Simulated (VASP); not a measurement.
Wanted: the native input for a VASP 6.6.1 run.

```
Task                   : single point
Functional             : LDA
Potentials or basis    : VASP PAW LDA potentials, release 64 (Al, N)
Cutoff                 : 600 eV
k mesh                 : 8 × 8 × 8
Occupations            : gaussian, width 0.01 eV
Spin                   : no spin polarisation
Dipole correction      : no
Further INCAR settings : ALGO = Normal; EDIFF = 1e-06; NBANDS = 11
```

The structure of AlN lies in POSCAR:

```
AlN
1.0
    0.0000000000      2.1711430940      2.1711430940
    2.1711430940      0.0000000000      2.1711430940
    2.1711430940      2.1711430940      0.0000000000
Al N
1 1
Direct
   -0.0023029343     -0.0023029343     -0.0023029343
    0.2500000000      0.2500000000      0.2500000000
```

This cell differs from its parent crystal: atom 1 moved by [-0.01, -0.01, -0.01] A.

One way to write it, as run:

INCAR

```
SYSTEM = AlN
ALGO = Normal ; EDIFF = 1E-6
ENCUT = 600 ; GGA = CA
GGA_COMPAT = .False. ; ISIF = 2
ISMEAR = 0 ; LASPH = .True.
LCHARG = .False. ; LREAL = .False.
LWAVE = .False. ; NBANDS = 11
NELM = 120 ; PREC = Accurate
SIGMA = 0.01
```

KPOINTS

```
k-points
0
Gamma
  8 8 8
  0 0 0
```

Potentials or basis: VASP PAW LDA potentials, release 64 (Al, N).

The run is started by

```sh
$ cat potpaw_LDA.64/Al/POTCAR potpaw_LDA.64/N/POTCAR > POTCAR
$ mpirun -np 1 vasp_std > vasp.out
```

Results of the run:

- Pressure: 0.6 GPa
- Largest force: 0.253 eV/Å
- Band gap on the k mesh: 3.18 eV (least direct gap 4.34 eV)

Caveat: the cell differs from its parent crystal (atom 1 moved by [-0.01, -0.01, -0.01] A).

Wall time 11 s on 1 thread of Intel Xeon 8481C, with other jobs on the host, peak memory 0.14 GiB.
